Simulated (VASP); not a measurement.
# In26P27 (a cell with a defect) in VASP: single point with PBE

Aim: the single point of In26P27 (a cell with a defect) with PBE.

All numbers are computed with VASP 6.6.1; they aren't measurements. Logs are shortened: lines on timing, memory, paths and dates and some standing lists are left out, and cuts for length are marked.

## (1) The cell of the first run

The cell holds a defect, 53 atoms: a = 12.433 Å, b = 12.433 Å, c = 12.433 Å, α = 60.00°, β = 60.00°, γ = 60.00°.

## (2) Single point, PBE, collinear spin

INCAR reads:

```
  PREC = Accurate
  ENCUT = 400
  EDIFF = 1E-6
  ISMEAR = 0
  SIGMA = 0.05
  LREAL = Auto
  LASPH = True
  NELM = 200
  ALGO = Normal
  ISIF = 2
  LWAVE = False
  LCHARG = True
  ISPIN = 2
  MAGMOM = 0 0 0 0 0 0 0 0 0 0 0 0 0 0 0 0 0 0 0 0 0 0 0 0 0 0 0.5 0 0.5 0 0 0 0.5 0 0 0 0 0 0 0 0 0 0 0 0.5 0 0 0 0 0 0 0 0
  LORBIT = 11
  GGA = PE
  LELF = True
  LVHAR = True
  NBANDS = 272
  GGA_COMPAT = False
```

KPOINTS reads:

```
regular mesh
0
Gamma
  1 1 1
```

POSCAR reads:

```
In26P27
1.0
    0.0000000000      8.7915000000      8.7915000000
    8.7915000000      0.0000000000      8.7915000000
    8.7915000000      8.7915000000      0.0000000000
In P
26 27
Direct
    0.0017757347      0.0016805386      0.3263981329
    0.0017861422      0.0015770922      0.6700905351
    0.0018095384      0.3263208678      0.0016700992
    0.0005471020      0.3331044397      0.3331162134
    0.0018937334      0.3262916417      0.6700844889
    0.0017144055      0.6700167169      0.0015622583
    0.0017755287      0.6700525675      0.3264541102
    0.0000213000      0.6665865883      0.6665896517
    0.3262750815      0.0017538132      0.0016477523
    0.3332568611      0.0003945212      0.3330835512
    0.3264589140      0.0017237008      0.6700056023
    0.3332609178      0.3331143009      0.0003582625
    0.3332737814      0.3331353895      0.3330787612
    0.3328320631      0.3326841568      0.6671558659
    0.3264315460      0.6701172912      0.0016083650
    0.3328454393      0.6671956483      0.3326222858
    0.3328589852      0.6671970170      0.6671674404
    0.6701141766      0.0015570253      0.0015476711
    0.6702226780      0.0016072635      0.3264897353
    0.6666801599     -0.0001099296      0.6666447835
    0.6702088289      0.3264450474      0.0016140093
    0.6673423889      0.3326937321      0.3326313420
    0.6673484896      0.3327093617      0.6671751267
    0.6666377290      0.6666345469     -0.0001305088
    0.6673514479      0.6672041762      0.3326660383
    0.6667207260      0.6665789192      0.6666495590
    0.0773151354      0.0773815204      0.0774304921
    0.0829634774      0.0828027420      0.4170988501
    0.0775382787      0.0773322748      0.7675423467
    0.0829652810      0.4170339008      0.0828054401
    0.0829743759      0.4170465188      0.4170749334
    0.0827624838      0.4162245253      0.7504648146
    0.0774955196      0.7672232059      0.0774993109
    0.0827583020      0.7504962470      0.4162106932
    0.0827574191      0.7504331743      0.7503932583
    0.4171149441      0.0828063227      0.0827642596
    0.4172313730      0.0828279541      0.4169995200
    0.4163258593      0.0826058793      0.7504710719
    0.4172021331      0.4171075747      0.0827531286
    0.4167610696      0.4166127703      0.4165412735
    0.4167792903      0.4166005722      0.7499294643
    0.4162685063      0.7505704989      0.0825147727
    0.4167698340      0.7499722160      0.4165481784
    0.4163691393      0.7505178134      0.7504310985
    0.7671120911      0.0774997074      0.0775608908
    0.7506155344      0.0826054213      0.4162707340
    0.7506252935      0.0825891636      0.7503938420
    0.7506196207      0.4162734505      0.0825401975
    0.7501340324      0.4166066462      0.4165631436
    0.7507072633      0.4162054789      0.7504324592
    0.7505531475      0.7504237499      0.0825470833
    0.7506266651      0.7504409790      0.4162675717
    0.7500666337      0.7499424577      0.7499148751
```

Potentials or basis: VASP PAW PBE potentials, release 64 (In_d, P).

Started as:

```
cat potpaw_PBE.64/In_d/POTCAR potpaw_PBE.64/P/POTCAR > POTCAR
mpirun -np 1 vasp_gam > vasp.out
```

OUTCAR:

```text
PREC = Accurate
   ENCUT = 400
   EDIFF = 1E-6
   ISMEAR = 0
   LREAL = Auto
   LASPH = True
   NELM = 200
   ISIF = 2
   ISPIN = 2
   LORBIT = 11
   GGA = PE

 ion  position               nearest neighbor table
   1  0.002  0.002  0.326-  27 2.53  46 2.55  34 2.55  28 2.57
   2  0.002  0.002  0.670-  29 2.53  35 2.55  47 2.55  28 2.57
   3  0.002  0.326  0.002-  27 2.53  48 2.55  32 2.55  30 2.57
   4  0.001  0.333  0.333-  28 2.54  30 2.54  31 2.54  49 2.54
   5  0.002  0.326  0.670-  29 2.53  32 2.55  50 2.55  31 2.57
   6  0.002  0.670  0.002-  33 2.53  51 2.55  35 2.55  30 2.57
[... 33 lines left out ...]
  40  0.417  0.417  0.417-  13 2.54  22 2.54  16 2.54  14 2.54
  41  0.417  0.417  0.750-  12 2.54  23 2.54  17 2.54  14 2.54
  42  0.416  0.751  0.083-  16 2.54  24 2.54   9 2.55  15 2.55
  43  0.417  0.750  0.417-  10 2.54  25 2.54  17 2.54  16 2.54
  44  0.416  0.751  0.750-  17 2.54  26 2.54  15 2.55  11 2.55
  45  0.767  0.077  0.078-  19 2.53  21 2.53  18 2.53
  46  0.751  0.083  0.416-  22 2.54  20 2.54   1 2.55  19 2.55
  47  0.751  0.083  0.750-  23 2.54  20 2.54  18 2.55   2 2.55
  48  0.751  0.416  0.083-  22 2.54  24 2.54  21 2.55   3 2.55
  49  0.750  0.417  0.417-   4 2.54  25 2.54  23 2.54  22 2.54
  50  0.751  0.416  0.750-  23 2.54  26 2.54  21 2.55   5 2.55
  51  0.751  0.750  0.083-  25 2.54  24 2.54  18 2.55   6 2.55
  52  0.751  0.750  0.416-  25 2.54  26 2.54   7 2.55  19 2.55
  53  0.750  0.750  0.750-  20 2.54  24 2.54   8 2.54  26 2.54

  LATTYP: Found a face centered cubic cell.
 ALAT       =    17.5830000000

  Lattice vectors:

 A1 = (   0.0000000000,   8.7915000000,   8.7915000000)
 A2 = (   8.7915000000,   0.0000000000,   8.7915000000)
 A3 = (   8.7915000000,   8.7915000000,   0.0000000000)

Analysis of symmetry for initial positions (statically):
=====================================================================
 Subroutine PRICEL returns:
 Original cell was already a primitive cell.

 Routine SETGRP: Setting up the symmetry group for a
 face centered cubic supercell.

 Subroutine GETGRP returns: Found  1 space group operations
 (whereof  1 operations were pure point group operations)
 out of a pool of 48 trial point group operations.

The static configuration has the point symmetry C_1 .

Analysis of symmetry for dynamics (positions and initial velocities):
=====================================================================
 Subroutine PRICEL returns:
 Original cell was already a primitive cell.

 Routine SETGRP: Setting up the symmetry group for a
 face centered cubic supercell.

 Subroutine GETGRP returns: Found  1 space group operations
 (whereof  1 operations were pure point group operations)
 out of a pool of 48 trial point group operations.

The dynamic configuration has the point symmetry C_1 .

Analysis of structural, dynamic, and magnetic symmetry:
=====================================================================
 Subroutine PRICEL returns:
 Original cell was already a primitive cell.

 Routine SETGRP: Setting up the symmetry group for a
 face centered cubic supercell.

 Subroutine GETGRP returns: Found  1 space group operations
 (whereof  1 operations were pure point group operations)
 out of a pool of 48 trial point group operations.

The overall configuration has the point symmetry C_1 .

 Subroutine INISYM returns: Found  1 space group operations
 (whereof  1 operations are pure point group operations),
 and found     1 'primitive' translations

----------------------------------------------------------------------------------------

                                     Primitive cell

  volume of cell :    1358.9984

  direct lattice vectors                    reciprocal lattice vectors
     0.000000000  8.791500000  8.791500000    -0.056873116  0.056873116  0.056873116
     8.791500000  0.000000000  8.791500000     0.056873116 -0.056873116  0.056873116
     8.791500000  8.791500000  0.000000000     0.056873116  0.056873116 -0.056873116

  length of vectors
    12.433058534 12.433058534 12.433058534     0.098507127  0.098507127  0.098507127

  position of ions in fractional coordinates (direct lattice)
     0.001775735  0.001680539  0.326398133
     0.001786142  0.001577092  0.670090535
     0.001809538  0.326320868  0.001670099
     0.000547102  0.333104440  0.333116213
     0.001893733  0.326291642  0.670084489
[... 142 lines left out ...]
 SYSTEM =  unknown system
   PREC   = accura    normal or accurate (medium, high low for compatibility)
   ISTART =      0    job   : 0-new  1-cont  2-samecut
   ICHARG =      2    charge: 1-file 2-atom 10-const
   ISPIN  =      2    spin polarized calculation?
   LNONCOLLINEAR =      F non collinear calculations
   LSORBIT =      F    spin-orbit coupling
   LASPH  =      T    aspherical Exc in radial PAW
   ENCUT  =  400.0 eV  29.40 Ry    5.42 a.u.  20.28 20.28 20.28*2*pi/ulx,y,z
   NELM   =    200;   NELMIN=  2; NELMDL= -5     # of ELM steps
   EDIFF  = 0.1E-05   stopping-criterion for ELM
   LREAL  =      T    real-space projection
   EDIFFG = 0.1E-04   stopping-criterion for IOM
   NSW    =      0    number of steps for IOM
[... 5 lines left out ...]
   TEBEG  =    0.0;   TEEND  =   0.0 temperature during run
   PSTRESS=    0.0 pullay stress
   NELECT =     473.0000    total number of electrons
   NUPDOWN=      -1.0000    fix difference up-down
   EMIN   =  10.00;   EMAX   =-10.00  energy-range for DOS
   EFERMI =   0.00;   METHOD = LEGACY
   ISMEAR =     0;   SIGMA  =   0.05  broadening in eV -4-tet -1-fermi 0-gaus
   EFERMI_NEDOS =   21; number of points for ismear=-14 and -15
   IALGO  =     38    algorithm
   IMIX   =      4    mixing-type and parameters
     AMIX     =   0.40;   BMIX     =  1.00
     AMIX_MAG =   1.60;   BMIX_MAG =  1.00
  volume/ion in A,a.u.               =      25.64       173.04
  Fermi-wavevector in a.u.,A,eV,Ry     =   1.151566  2.176145 18.042749  1.326105
  Thomas-Fermi vector in A             =   2.288223
   LORBIT       =     11    0 simple, 1 ext, 2 COOP (PROOUT), +10 PAW based schemes
   GGA     = PE    functional components
   LHFCALC =     F    Hartree Fock is set to
   AEXX    =    0.0000 exact exchange contribution
   IVDW    =     0    specifies the selected vdW correction
   LEPSILON=     F    determine dielectric tensor
   LRPA    =     F    only Hartree local field effects (RPA)
 spin polarized calculation
 Gauss-broadening in eV      SIGMA  =   0.05
  energy-cutoff  :      400.00
  volume of cell :     1359.00
 maximum number of plane-waves:     12347
 NGX is ok and might be reduce to    84

 number of electron     472.9999902 magnetization       2.9978780

 Free energy of the ion-electron system (eV)
  ---------------------------------------------------
  ext. energy  EPLUGINS =         0.00000000
  ---------------------------------------------------
  free energy    TOTEN  =      -210.29682166 eV

  energy without entropy =     -210.29655244  energy(sigma->0) =     -210.29668705

 E-fermi :   5.2077     XC(G=0):  -9.1406

 val. band max:        5.0879582483   @ k =   0.0000   0.0000   0.0000
 cond. band min:       5.3262990581   @ k =   0.0000   0.0000   0.0000
 fundamental gap:      0.2383408098
 Fermi energy:         5.2076974566

 spin component 1

 k-point     1 :       0.0000    0.0000    0.0000
  band No.  band energies     occupation
      1      -9.4244      1.00000
      2      -9.4244      1.00000
      3      -9.4076      1.00000
      4      -9.4075      1.00000
      5      -9.4075      1.00000
      6      -9.4073      1.00000
[... 240 lines left out ...]
    247       6.9616      0.00000
    248       7.0532      0.00000
 Fermi energy:         5.2076974566

 spin component 2

 k-point     1 :       0.0000    0.0000    0.0000
  band No.  band energies     occupation
      1      -9.4163      1.00000
      2      -9.4162      1.00000
      3      -9.4038      1.00000
      4      -9.4038      1.00000
      5      -9.4038      1.00000
      6      -9.4031      1.00000
[... 240 lines left out ...]
    247       7.0089      0.00000
    248       7.0692      0.00000
 [bands above 248 left out]

------------------------ aborting loop because EDIFF is reached ----------------------------------------

  FORCE on cell =-STRESS in cart. coord.  units (eV):
  Direction    XX          YY          ZZ          XY          YZ          ZX
  --------------------------------------------------------------------------------------
  -------------------------------------------------------------------------------------
  Total       26.8609100     26.8551724     26.8600397     -0.0386366     -0.0012296     -0.0161809
  in kB       31.6673970     31.6606328     31.6663709     -0.0455503     -0.0014496     -0.0190763
  external PRESSURE =      31.6648002 kB  Pullay stress =       0.0000000 kB

 VOLUME and BASIS-vectors are now :
 -----------------------------------------------------------------------------
  energy-cutoff  :      400.00
  volume of cell :     1359.00
      direct lattice vectors                 reciprocal lattice vectors
     0.000000000  8.791500000  8.791500000    -0.056873116  0.056873116  0.056873116
     8.791500000  0.000000000  8.791500000     0.056873116 -0.056873116  0.056873116
     8.791500000  8.791500000  0.000000000     0.056873116  0.056873116 -0.056873116

 POSITION                                       TOTAL-FORCE (eV/Angst)
 -----------------------------------------------------------------------------------
      2.88430      2.88514      0.03039        -0.003692     -0.002641      0.009039
      5.90497      5.90680      0.02957         0.003548      0.001738      0.008943
      2.88353      0.03059      2.88476        -0.002349      0.006815     -0.002351
      5.85708      2.93340      2.93330        -0.000759      0.002237      0.002498
      8.75964      5.90770      2.88524        -0.007505      0.000961     -0.003165
      5.90419      0.02881      5.90552         0.001752      0.007727      0.001519
[... 45 lines left out ...]
     10.25712     10.25875     13.19664         0.002506      0.000827     -0.006145
     13.18600     13.18709     13.18733        -0.000830     -0.000454     -0.000921
 -----------------------------------------------------------------------------------
    total drift:                               -0.003818     -0.000433     -0.000792

  FREE ENERGIE OF THE ION-ELECTRON SYSTEM (eV)
  ---------------------------------------------------
  free  energy   TOTEN  =      -210.2968216602 eV

  energy  without entropy=     -210.2965524365  energy(sigma->0) =     -210.29668705

 total charge

# of ion       s       p       d       tot
------------------------------------------
    1        0.806   0.767   9.898  11.471
    2        0.806   0.767   9.898  11.471
    3        0.806   0.767   9.898  11.471
    4        0.800   0.783   9.901  11.484
    5        0.806   0.767   9.898  11.471
    6        0.806   0.767   9.898  11.471
[... 45 lines left out ...]
   52        1.003   1.539   0.000   2.542
   53        1.002   1.545   0.000   2.547
--------------------------------------------------
tot         48.204  61.110 257.418 366.733

 magnetization (x)

# of ion       s       p       d       tot
------------------------------------------
    1       -0.004   0.005   0.008   0.009
    2       -0.004   0.005   0.008   0.009
    3       -0.004   0.005   0.008   0.009
    4       -0.002  -0.003   0.005  -0.001
    5       -0.004   0.005   0.008   0.009
    6       -0.004   0.005   0.008   0.009
[... 45 lines left out ...]
   52        0.000   0.016   0.000   0.016
   53        0.000   0.011   0.000   0.011
--------------------------------------------------
tot          0.024   1.441   0.132   1.598
```

Wall time 36 min (1 thread of Oxide Virtual Turin-like, shared host); peak memory 1.5 GiB.

Results:

- Free energy: -210.2968 eV
- Pressure: 3.2 GPa
- Largest force: 0.011 eV/Å
- Net moment: 3.00 μB per cell
- Site moments: In +0.01, -0.00, +0.00 (each value once); P +0.20, +0.07, +0.02, +0.01 (each value once) μB
- Valence electrons inside the program's atomic spheres: In 11.47, 11.48 (each value once); P 2.48, 2.53, 2.54, 2.55 (each value once)

Forces in eV/Å, atoms in the order of the input:
```
In  -0.004 -0.003  0.009
In   0.004  0.002  0.009
In  -0.002  0.007 -0.002
In  -0.001  0.002  0.002
In  -0.008  0.001 -0.003
In   0.002  0.008  0.002
In  -0.009 -0.001  0.002
In  -0.002  0.001  0.002
In   0.008 -0.001 -0.003
In   0.000 -0.001  0.003
In   0.002 -0.006 -0.002
In   0.001  0.003  0.000
In  -0.003 -0.002  0.000
In   0.001  0.001  0.002
In   0.001  0.000 -0.007
In   0.001 -0.001  0.002
In   0.001 -0.001  0.000
In   0.010  0.001  0.002
In  -0.001 -0.008  0.001
In   0.001  0.000  0.003
In  -0.002  0.000 -0.008
In   0.001  0.002  0.001
In  -0.001  0.003  0.001
In   0.002  0.001 -0.001
In   0.000  0.000  0.002
In  -0.002  0.000  0.000
P    0.004  0.007  0.008
P   -0.001 -0.002 -0.001
P   -0.002 -0.005  0.006
P   -0.001 -0.002 -0.002
P    0.001  0.000 -0.001
P    0.003 -0.002  0.003
P   -0.002  0.005 -0.001
P    0.002  0.004 -0.004
P   -0.006 -0.001 -0.003
P   -0.001  0.000 -0.001
P    0.002  0.002 -0.002
P   -0.003  0.000  0.004
P    0.000  0.000  0.001
P    0.001  0.001 -0.001
P   -0.001 -0.002 -0.001
P   -0.003  0.005  0.000
P    0.000  0.000 -0.002
P   -0.005  0.001  0.001
P    0.003 -0.002  0.000
P    0.004  0.001 -0.004
P   -0.001 -0.007 -0.003
P    0.004 -0.002  0.001
P    0.000 -0.002 -0.002
P    0.002 -0.006  0.001
P   -0.002 -0.001 -0.006
P    0.003  0.001 -0.006
P   -0.001  0.000 -0.001
```

Caveat: the k points lie up to 0.62 Å⁻¹ apart; spin-orbit coupling is left out, which moves the levels of the heavy elements.
